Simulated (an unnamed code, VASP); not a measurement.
## Mg12Cu: VASP beside the unnamed code

```
Mg Cu
1.0
     6.42000    0.00000    0.00000
    -4.81500    8.33982    0.00000
     0.00000    0.00000    5.21304
Mg Cu
12 1
Direct
  0.06153 0.00909 0.96198
  0.10539 0.21415 0.41755
  0.01088 0.33017 0.88557
  0.25413 0.59050 0.50595
  0.03881 0.65445 0.00891
  0.12493 0.85847 0.47694
  0.55459 0.01335 0.07059
  0.52821 0.16675 0.57497
  0.51512 0.34159 0.03636
  0.68637 0.53536 0.53656
  0.57280 0.68527 0.02667
  0.67608 0.89998 0.55196
  0.87349 0.37118 0.31949
```

Alike in both runs: functional PBE; dispersion D3(BJ); k mesh 3 × 2 × 3; occupations fermi-dirac, width 0.05 eV; no spin polarisation.

The unnamed code relaxed the structure, and its values are those at the end. VASP's run is a single point on that final structure, the one shown.

```csv
,VASP,unnamed code
version,VASP 6.6.1,unnamed code
potentials or method,"VASP PAW PBE potentials, release 64 (Mg, Cu)","scalar-relativistic, plane waves, PAW"
plane-wave cutoff (eV),520,420
valence electrons in the cell,35,139
```

|  | VASP | unnamed code | unnamed code less VASP |
| --- | --- | --- | --- |
| rms of the force components (eV/Å) | 0.006 | 0.006 | -0.0005 |

VASP's potentials hold 35 valence electrons a cell and the unnamed code's 139, so a difference there can come from the potentials and not from the codes.

The k mesh is coarse, so the values compare programs but aren't converged.

Run times:

- unnamed code: 161 s of wall time on 2 threads of an Arm Neoverse V2, started by `dft run input.yaml --threads 2 --pin off --max-ram 5120MiB --backend cpu --events-out ev --progress --plain --runs-dir out`.

Each run was timed once on a shared host, so it is rough. The unnamed code's time covers its whole relaxation, of 18 steps. The unnamed code was a development build.
